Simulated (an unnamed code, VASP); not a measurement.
# GaN: VASP beside the unnamed code

POSCAR

```
GaN
1.0
    0.0000000000      2.0552490969      2.0552490969
    2.0552490969      0.0000000000      2.0552490969
    2.0552490969      2.0552490969      0.0000000000
Ga N
1 1
Direct
    0.0000000000      0.0000000000      0.0000000000
    0.5000000000      0.5000000000      0.5000000000
```

File INCAR.step1:

```
SYSTEM = GaN
PREC = Accurate
ENCUT = 1460
ISMEAR = 0
SIGMA = 0.02
LREAL = .False.
LASPH = .True.
NELM = 120
NBANDS = 16
GGA = PE
ALGO = Normal
EDIFF = 1E-5
LWAVE = .True.
LCHARG = .False.
GGA_COMPAT = .False.
```

The input INCAR.step2:

```
SYSTEM = GaN
PREC = Accurate
ENCUT = 1460
EDIFF = 1E-6
ISMEAR = 0
SIGMA = 0.02
LREAL = .False.
LASPH = .True.
NELM = 120
ALGO = Normal
ISIF = 2
LWAVE = .False.
LCHARG = .False.
METAGGA = R2SCAN
LMIXTAU = .True.
NBANDS = 16
ISTART = 1
GGA_COMPAT = .False.
```

File KPOINTS:

```
regular mesh
0
Gamma
  12 12 12
  0 0 0
```

Input for the unnamed code:

```yaml
crystal:
  lattice:
    - [0.0, 2.0552490969, 2.0552490969]
    - [2.0552490969, 0.0, 2.0552490969]
    - [2.0552490969, 2.0552490969, 0.0]
  atoms:
    - { symbol: Ga, position: [0.0, 0.0, 0.0] }
    - { symbol: "N", position: [0.5, 0.5, 0.5] }
basis:
  ecutwfc: 500
kpoints:
  mp_grid: { grid: [12, 12, 12] }
hamiltonian:
  xc: r2scan
scf:
  occupations: { method: gaussian, width: 0.02 }
output:
  forces: true
  stress: true
  eigenvalues: true
  populations: true
```

Alike in both runs: task single point; functional r2SCAN; k mesh 12 × 12 × 12; occupations gaussian, width 0.02 eV; no spin polarisation.

|  | VASP | unnamed code |
| --- | --- | --- |
| version | VASP 6.6.1 | unnamed code |
| potentials or method | VASP PAW PBE potentials, release 64 (Ga_d, N_h) | scalar-relativistic, plane waves, PAW |
| plane-wave cutoff (eV) | 1460 | 500 |
| valence electrons in the cell | 18 | 18 |

```tsv
	VASP	unnamed code	unnamed code less VASP
gap on the k mesh at the Fermi level (eV)	1.69	1.71	+0.021
least direct gap on the mesh (eV)	4.47	4.44	-0.031
pressure (GPa)	23.7	22.2	-1.50
```

VASP's potentials were made for PBE, not for r2SCAN. The functional is the same, so the differences come from potentials, cutoffs and numerics.

Time and hardware:

- unnamed code: 4.9 s of wall time on 1 thread (processor not recorded), started by `dft run input.yaml --threads 1 --pin off --max-ram 2560MiB --backend cpu --events-out ev --progress --plain --runs-dir out`.

Each run was timed once on a host shared with other jobs, which can slow it. A run may also have computed things that aren't shown. The unnamed code was a development build.
